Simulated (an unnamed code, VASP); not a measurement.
## YN in VASP and in the unnamed code

File INCAR:

```
SYSTEM = YN
ALGO     = Normal         ! electronic algorithm
EDIFF    = 1E-6           ! SCF threshold, eV
ENCUT    = 600            ! plane-wave cutoff, eV
GGA      = PE             ! functional
GGA_COMPAT= .False.      
ISIF     = 2              ! what is computed and relaxed
ISMEAR   = 0              ! smearing method
LASPH    = .True.         ! aspherical terms in the spheres
LCHARG   = .False.        ! write CHGCAR
LREAL    = .False.        ! projectors in reciprocal space
LWAVE    = .False.        ! write WAVECAR
NBANDS   = 15             ! bands
NELM     = 120            ! most SCF steps
PREC     = Accurate       ! precision mode
SIGMA    = 0.028999999999999998 ! smearing width, eV
```

The input KPOINTS:

```
k-points
0
Gamma
  9 9 9
  0 0 0
```

Contents of POSCAR:

```
YN
1.0
    0.0000000000      2.4385000000      2.4385000000
    2.4385000000      0.0000000000      2.4385000000
    2.4385000000      2.4385000000      0.0000000000
Y N
1 1
Direct
    0.0000000000      0.0000000000      0.0000000000
    0.5000000000      0.5000000000      0.5000000000
```

The input input.yaml:

```yaml
crystal:
  lattice:
    - [0.0, 2.4385, 2.4385]
    - [2.4385, 0.0, 2.4385]
    - [2.4385, 2.4385, 0.0]
  atoms:
    - { symbol: "Y", position: [0.0, 0.0, 0.0] }
    - { symbol: "N", position: [0.5, 0.5, 0.5] }
hamiltonian:
  xc: pbe
  pseudopotentials: { kind: paw }
kpoints:
  mp_grid: { grid: [9, 9, 9] }
scf:
  occupations: { method: gaussian, width: 0.029 }
output:
  forces: true
  stress: true
  eigenvalues: true
  write_density: true
  write_potential: true
  elf: true
  volumetric_format: npy
```

Alike in both runs: task single point; functional PBE; k mesh 9 × 9 × 9; occupations gaussian, width 0.029 eV; no spin polarisation.

```csv
,VASP,unnamed code
version,VASP 6.6.1,unnamed code
potentials or method,"VASP PAW PBE potentials, release 64 (Y_sv, N)",unnamed-code PAW
plane-wave cutoff (eV),600,420
valence electrons in the cell,16,16
```

```csv
,VASP,unnamed code,unnamed code less VASP
gap on the k mesh at the Fermi level (eV),0.23,0.24,+0.003
least direct gap on the mesh (eV),0.64,0.64,+0.004
pressure (GPa),2.7,3.0,+0.26
```

Noted on the unnamed code's run: odd divisions of the mesh miss points on the zone boundary, where band edges often lie, so the gap on the mesh can be too wide.

Time and hardware:

|  | VASP | unnamed code |
| --- | --- | --- |
| wall time | not given | 0.6 s |
| run on | 1 core | 2 threads |
| processor | AMD EPYC 7R13 (Zen 3) | Arm Neoverse V2 |
| launch command | `mpirun -np 1 vasp_std > vasp.out` | `dft run input.yaml --threads 2 --pin off --max-ram 5632MiB --backend cpu --events-out ev --progress --plain --runs-dir out` |

Each time is that of a single run on a shared host, so it is rough. A run may also have computed things that aren't shown. The unnamed code was a development build.
